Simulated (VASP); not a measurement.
# CuO (C2/c) in VASP: notebook

Aim: see how the results for CuO move with the level of theory and the settings. Levels: SVWN5, BLYP, PBEsol. Tasks: single point, relaxation of cell and atoms.

Everything below comes from runs of VASP 6.6.1. Logs are shortened: lines on timing, memory, paths and dates and some standing lists are left out, and cuts for length are marked.

### Step 1. The cell of the first run

Symmetry: C2/c, No. 15, monoclinic system. The conventional cell has a = 4.588 Å, b = 3.353 Å, c = 5.024 Å, α = 90.00°, β = 99.54°, γ = 90.00°. Within 2.5 Å of Cu (site symmetry -1) lie 4 O at 1.91 to 1.92 Å. O (site symmetry 2) has 4 Cu at 1.91 to 1.92 Å and 2 O at 2.57 Å within 2.6 Å.

### Step 2. Single point, SVWN5

Input file INCAR:

```
SYSTEM = CuO
PREC = Accurate
ENCUT = 820
EDIFF = 1E-6
ISMEAR = -1
SIGMA = 0.05
LREAL = .FALSE.
LASPH = .TRUE.
NELM = 120
ALGO = Normal
ISIF = 2
LWAVE = .FALSE.
LCHARG = .FALSE.
GGA = VW
NBANDS = 33
GGA_COMPAT = .FALSE.
```

Input file KPOINTS:

```
regular mesh
0
G
  10 10 5
  0 0 0
```

Input file POSCAR:

```
CuO
1.0
    2.2940437287     -1.6763657078      0.0000000000
    2.2940437287      1.6763657078      0.0000000000
   -0.8326750593      0.0000000000      4.9546185987
Cu O
2 2
Direct
    0.5000000000      0.0000000000      0.5000000000
    0.0000000000      0.5000000000      0.0000000000
    0.4184000000      0.5816000000      0.7500000000
    0.5816000000      0.4184000000      0.2500000000
```

Potentials or basis: VASP PAW PBE potentials, release 64 (Cu_sv_GW, O).

On the command line:

```sh
$ cat potpaw_PBE.64/Cu_sv_GW/POTCAR potpaw_PBE.64/O/POTCAR > POTCAR
$ mpirun -np 1 vasp_std > vasp.out
```

OUTCAR:

```text
SYSTEM = CuO
   PREC = Accurate
   ENCUT = 820
   EDIFF = 1E-6
   ISMEAR = -1
   LREAL = .FALSE.
   LASPH = .TRUE.
   NELM = 120
   ISIF = 2
   GGA = VW

 ion  position               nearest neighbor table
   1  0.500  0.000  0.500-   3 1.91   4 1.91   4 1.92   3 1.92
   2  0.000  0.500  0.000-   4 1.91   3 1.91   4 1.92   3 1.92
   3  0.418  0.582  0.750-   2 1.91   1 1.91   2 1.92   1 1.92
   4  0.582  0.418  0.250-   1 1.91   2 1.91   2 1.92   1 1.92

  LATTYP: Found a base centered monoclinic cell.
 ALAT       =     4.5880874574
 B/A-ratio  =     0.7307470589
 C/A-ratio  =     1.0950317057
 COS(beta)  =    -0.1657361228

  Lattice vectors:

 A1 = (   2.2940437287,  -1.6763657078,   0.0000000000)
 A2 = (   2.2940437287,   1.6763657078,   0.0000000000)
 A3 = (  -0.8326750593,   0.0000000000,   4.9546185987)

Analysis of symmetry for initial positions (statically):
=====================================================================
 Subroutine PRICEL returns:
 Original cell was already a primitive cell.

 Routine SETGRP: Setting up the symmetry group for a
 base centered monoclinic supercell.

 Subroutine GETGRP returns: Found  4 space group operations
 (whereof  2 operations were pure point group operations)
 out of a pool of  4 trial point group operations.

The static configuration has the point symmetry S_2 .
 The point group associated with its full space group is C_2h.

Analysis of symmetry for dynamics (positions and initial velocities):
=====================================================================
 Subroutine PRICEL returns:
 Original cell was already a primitive cell.

 Routine SETGRP: Setting up the symmetry group for a
 base centered monoclinic supercell.

 Subroutine GETGRP returns: Found  4 space group operations
 (whereof  2 operations were pure point group operations)
 out of a pool of  4 trial point group operations.

The dynamic configuration has the point symmetry S_2 .
 The point group associated with its full space group is C_2h.

 Subroutine INISYM returns: Found  4 space group operations
 (whereof  2 operations are pure point group operations),
 and found     1 'primitive' translations

----------------------------------------------------------------------------------------

                                     Primitive cell

  volume of cell :      38.1075

  direct lattice vectors                    reciprocal lattice vectors
     2.294043729 -1.676365708  0.000000000     0.217955741 -0.298264274  0.036629723
     2.294043729  1.676365708  0.000000000     0.217955741  0.298264274  0.036629723
    -0.832675059  0.000000000  4.954618599     0.000000000  0.000000000  0.201831883

  length of vectors
     2.841274118  2.841274118  5.024101234     0.371225024  0.371225024  0.201831883

  position of ions in fractional coordinates (direct lattice)
     0.500000000  0.000000000  0.500000000
     0.000000000  0.500000000  0.000000000
     0.418400000  0.581600000  0.750000000
     0.581600000  0.418400000  0.250000000

  ion indices of the primitive-cell ions
   primitive index   ion index
                 1           1
                 2           2
                 3           3
                 4           4

----------------------------------------------------------------------------------------

 KPOINTS: regular mesh

Automatic generation of k-mesh.
 Grid dimensions read from file:
 generate k-points for:   10   10    5

 Generating k-lattice:

  Cartesian coordinates                     Fractional coordinates (reciprocal lattice)
     0.021795574 -0.029826427  0.003662972     0.100000000  0.000000000  0.000000000
     0.021795574  0.029826427  0.003662972     0.000000000  0.100000000  0.000000000
     0.000000000  0.000000000  0.040366377     0.000000000  0.000000000  0.200000000

  Length of vectors
     0.037122502  0.037122502  0.040366377

  Shift w.r.t. Gamma in fractional coordinates (k-lattice)
     0.000000000  0.000000000  0.000000000

 Subroutine IBZKPT returns following result:
 ===========================================

 Found    141 irreducible k-points:

 Following reciprocal coordinates:
            Coordinates               Weight
  0.000000  0.000000  0.000000      1.000000
  0.100000  0.000000 -0.000000      4.000000
  0.200000  0.000000 -0.000000      4.000000
  0.300000  0.000000 -0.000000      4.000000
  0.400000  0.000000  0.000000      4.000000
  0.500000 -0.000000 -0.000000      2.000000
[... 16 lines left out ...]
  0.300000  0.300000 -0.000000      2.000000
  0.400000  0.300000  0.000000      4.000000
 [... further k-points ...]
   k-points           NKPTS =    141   k-points in BZ     NKDIM =    141   number of bands    NBANDS=     33
   number of dos      NEDOS =    301   number of ions     NIONS =      4
   total plane-waves  NPLWV =  37632
   dimension x,y,z NGX =    28 NGY =   28 NGZ =   48
   dimension x,y,z NGXF=    56 NGYF=   56 NGZF=   96
   ions per type =               2   2
   NGX,Y,Z   is equivalent  to a cutoff of  16.38, 16.38, 15.88 a.u.
   NGXF,Y,Z  is equivalent  to a cutoff of  32.77, 32.77, 31.77 a.u.
 SYSTEM =  CuO
   PREC   = accura    normal or accurate (medium, high low for compatibility)
   ISTART =      0    job   : 0-new  1-cont  2-samecut
   ICHARG =      2    charge: 1-file 2-atom 10-const
   ISPIN  =      1    spin polarized calculation?
   LNONCOLLINEAR =      F non collinear calculations
   LSORBIT =      F    spin-orbit coupling
   LASPH  =      T    aspherical Exc in radial PAW
   ENCUT  =  820.0 eV  60.27 Ry    7.76 a.u.   6.63  6.63 11.73*2*pi/ulx,y,z
   NELM   =    120;   NELMIN=  2; NELMDL= -5     # of ELM steps
   EDIFF  = 0.1E-05   stopping-criterion for ELM
   LREAL  =      F    real-space projection
   EDIFFG = 0.1E-04   stopping-criterion for IOM
   NSW    =      0    number of steps for IOM
   IBRION =     -1    ionic relax: 0-MD 1-quasi-New 2-CG
   NFREE  =      0    steps in history (QN), initial steepest desc. (CG)
   ISIF   =      2    stress and relaxation
   ISYM   =      2    0-nonsym 1-usesym 2-fastsym
   POTIM  = 0.5000    time-step for ionic-motion
   TEBEG  =    0.0;   TEEND  =   0.0 temperature during run
   PSTRESS=    0.0 pullay stress
   NELECT =      50.0000    total number of electrons
   NUPDOWN=      -1.0000    fix difference up-down
   EMIN   =  10.00;   EMAX   =-10.00  energy-range for DOS
   EFERMI =   0.00;   METHOD = LEGACY
   ISMEAR =    -1;   SIGMA  =   0.05  broadening in eV -4-tet -1-fermi 0-gaus
   EFERMI_NEDOS =   21; number of points for ismear=-14 and -15
   IALGO  =     38    algorithm
   IMIX   =      4    mixing-type and parameters
     AMIX     =   0.40;   BMIX     =  1.00
     AMIX_MAG =   1.60;   BMIX_MAG =  1.00
  volume/ion in A,a.u.               =       9.53        64.29
  Fermi-wavevector in a.u.,A,eV,Ry     =   1.792234  3.386830 43.703289  3.212101
  Thomas-Fermi vector in A             =   2.854639
   LORBIT       =      0    0 simple, 1 ext, 2 COOP (PROOUT), +10 PAW based schemes
   GGA     = VW    functional components
   LHFCALC =     F    Hartree Fock is set to
   AEXX    =    0.0000 exact exchange contribution
   IVDW    =     0    specifies the selected vdW correction
   LEPSILON=     F    determine dielectric tensor
   LRPA    =     F    only Hartree local field effects (RPA)
 non-spin polarized calculation
  energy-cutoff  :      820.00
  volume of cell :       38.11
 maximum number of plane-waves:      2048
   NGX = 13   NGY = 13   NGZ = 23

 number of electron      50.0000015 magnetization

 Free energy of the ion-electron system (eV)
  ---------------------------------------------------
  ext. energy  EPLUGINS =         0.00000000
  ---------------------------------------------------
  free energy    TOTEN  =       -22.97727556 eV

  energy without entropy =      -22.95881233  energy(sigma->0) =      -22.96804395

 E-fermi :   6.1579     XC(G=0): -13.2303

 val. band max:        6.1548992967   @ k =   0.5000  -0.0000  -0.0000
 cond. band min:       6.1659573063   @ k =  -0.4000   0.2000   0.4000
 fundamental gap:      0.0110580096
 Fermi energy:         6.1579008352

 k-point     1 :       0.0000    0.0000    0.0000
  band No.  band energies     occupation
      1    -105.7872      2.00000
      2    -105.7862      2.00000
      3     -63.7701      2.00000
      4     -63.7697      2.00000
      5     -63.7348      2.00000
      6     -63.7226      2.00000
[... 25 lines left out ...]
     32      22.6168      0.00000
     33      23.0650      0.00000

 k-point     2 :       0.1000    0.0000   -0.0000
  band No.  band energies     occupation
      1    -105.7870      2.00000
      2    -105.7861      2.00000
      3     -63.7716      2.00000
      4     -63.7699      2.00000
      5     -63.7345      2.00000
      6     -63.7227      2.00000
[... 25 lines left out ...]
     32      22.2796      0.00000
     33      23.5270      0.00000

 k-point     3 :       0.2000    0.0000   -0.0000
  band No.  band energies     occupation
      1    -105.7867      2.00000
      2    -105.7859      2.00000
      3     -63.7760      2.00000
      4     -63.7700      2.00000
      5     -63.7337      2.00000
      6     -63.7235      2.00000
[... 25 lines left out ...]
     32      21.3524      0.00000
     33      22.9571      0.00000

 k-point     4 :       0.3000    0.0000   -0.0000
  band No.  band energies     occupation
      1    -105.7862      2.00000
      2    -105.7856      2.00000
      3     -63.7815      2.00000
      4     -63.7700      2.00000
      5     -63.7323      2.00000
      6     -63.7247      2.00000
[... 25 lines left out ...]
     32      20.2433      0.00000
     33      22.8862      0.00000

 k-point     5 :       0.4000    0.0000    0.0000
  band No.  band energies     occupation
      1    -105.7858      2.00000
      2    -105.7855      2.00000
      3     -63.7860      2.00000
      4     -63.7701      2.00000
      5     -63.7305      2.00000
      6     -63.7263      2.00000
[... 604 lines left out ...]
 k-point    22 :      -0.2000    0.2000    0.0000
  band No.  band energies     occupation
      1    -105.7861      2.00000
      2    -105.7857      2.00000
      3     -63.7773      2.00000
      4     -63.7752      2.00000
      5     -63.7311      2.00000
      6     -63.7258      2.00000
[... 25 lines left out ...]
     32      20.1329      0.00000
     33      20.5852      0.00000

 k-point    23 :       0.3000    0.3000   -0.0000
  band No.  band energies     occupation
      1    -105.7854      2.00000
      2    -105.7851      2.00000
      3     -63.7831      2.00000
      4     -63.7792      2.00000
      5     -63.7335      2.00000
      6     -63.7231      2.00000
[... 25 lines left out ...]
     32      20.9899      0.00000
     33      21.4628      0.00000

 k-point    24 :       0.4000    0.3000    0.0000
  band No.  band energies     occupation
      1    -105.7851      2.00000
      2    -105.7849      2.00000
      3     -63.7866      2.00000
      4     -63.7802      2.00000
      5     -63.7327      2.00000
      6     -63.7234      2.00000
[... 25 lines left out ...]
     32      19.7846      0.00000
     33      20.7873      0.00000

 [... further k-points ...]

------------------------ aborting loop because EDIFF is reached ----------------------------------------

  FORCE on cell =-STRESS in cart. coord.  units (eV):
  Direction    XX          YY          ZZ          XY          YZ          ZX
  --------------------------------------------------------------------------------------
  -------------------------------------------------------------------------------------
  Total        0.2377305      0.6432022      0.1595717      0.0000000      0.0000000     -0.3104816
  in kB        9.9950454     27.0425362      6.7089694      0.0000000      0.0000000    -13.0537655
  external PRESSURE =      14.5821837 kB  Pullay stress =       0.0000000 kB

 VOLUME and BASIS-vectors are now :
 -----------------------------------------------------------------------------
  energy-cutoff  :      820.00
  volume of cell :       38.11
      direct lattice vectors                 reciprocal lattice vectors
     2.294043729 -1.676365708  0.000000000     0.217955741 -0.298264274  0.036629723
     2.294043729  1.676365708  0.000000000     0.217955741  0.298264274  0.036629723
    -0.832675059  0.000000000  4.954618599     0.000000000  0.000000000  0.201831883

 POSITION                                       TOTAL-FORCE (eV/Angst)
 -----------------------------------------------------------------------------------
      0.73068     -0.83818      2.47731        -0.000000     -0.000000      0.000000
      1.14702      0.83818      0.00000        -0.000000     -0.000000      0.000000
      1.66954      0.27358      3.71596        -0.000000     -0.255637      0.000000
      2.08587     -0.27358      1.23865         0.000000      0.255637     -0.000000
 -----------------------------------------------------------------------------------
    total drift:                                0.000000      0.000000      0.000000

  FREE ENERGIE OF THE ION-ELECTRON SYSTEM (eV)
  ---------------------------------------------------
  free  energy   TOTEN  =       -22.9772755623 eV

  energy  without entropy=      -22.9588123312  energy(sigma->0) =      -22.96804395
```

It took 6.9 min on 1 thread of Intel Xeon 6975P-C (Granite Rapids), shared host; peak memory 0.42 GiB.

Results:

| Property | Result |
| --- | --- |
| Free energy | -22.9773 eV |
| Pressure | 1.5 GPa |
| Largest force | 0.256 eV/Å |
| Band gap on the k mesh | zero (bands 25 and 26 overlap by 0.60 eV) |

Forces on the atoms (eV/Å):
```
Cu   0.000  0.000  0.000
Cu   0.000  0.000  0.000
O    0.000 -0.256  0.000
O    0.000  0.256  0.000
```

Stress tensor (GPa, compression positive):
```
 1.00  0.00 -1.31
 0.00  2.70  0.00
-1.31  0.00  0.67
```

Caveat: the PAW data sets were made with another functional, which shifts forces and pressure a little; semilocal functionals often make such compounds metallic where correlation or magnetic order opens a gap, which also shifts bond lengths.

### Step 3. Single point, BLYP

Input file INCAR:

```
PREC = Accurate ; ENCUT = 820
EDIFF = 1E-6 ; ISMEAR = -1
SIGMA = 0.05 ; LREAL = F
LASPH = T ; NELM = 120
ALGO = Normal ; ISIF = 2
LWAVE = F ; LCHARG = F
GGA = B5 ; ALDAX = 1.0
AGGAX = 1.0 ; AGGAC = 1.0
ALDAC = 0.0 ; NBANDS = 33
GGA_COMPAT = F
```

Input file KPOINTS:

```
regular mesh
0
Gamma
  10 10 5
```

POSCAR is that of step 2.

Potentials or basis: VASP PAW PBE potentials, release 64 (Cu_sv_GW, O).

On the command line:

```sh
$ cat potpaw_PBE.64/Cu_sv_GW/POTCAR potpaw_PBE.64/O/POTCAR > POTCAR
$ mpirun -np 1 vasp_std > vasp.out
```

Run time: 3.8 min. Hardware: 1 thread of Intel Xeon Platinum 8488C (Sapphire Rapids), shared host; peak memory 0.44 GiB.

Results (log left out):

* Free energy: -17.7591 eV
* Pressure: 26.5 GPa
* Largest force: 0.028 eV/Å
* Band gap on the k mesh: zero (bands 25 and 26 overlap by 0.59 eV)

Forces in eV/Å, atoms in the order of the input:
```
Cu   0.000  0.000  0.000
Cu   0.000  0.000  0.000
O    0.000  0.028  0.000
O    0.000 -0.028  0.000
```

Stress tensor (GPa, compression positive):
```
26.80  0.00 -3.13
 0.00 24.00  0.00
-3.13  0.00 28.56
```

Levels at points of the mesh, in eV from the Fermi level:
```
           k point  band 23  band 24  band 25  band 26  band 27  band 28
(0.00, 0.00, 0.00)    -2.43    -1.88     0.20     0.99     2.08     6.36
(0.50, 0.00, 0.00)    -1.72    -1.59     0.01     0.24     4.94     6.71
(0.50, 0.50, 0.00)    -1.73    -1.40    -0.77     1.12     3.35     7.36
```

Caveat: the cell stands under pressure; the PAW data sets were made with another functional, which shifts forces and pressure a little; semilocal functionals often make such compounds metallic where correlation or magnetic order opens a gap, which also shifts bond lengths.

[end of part 1 of 2]
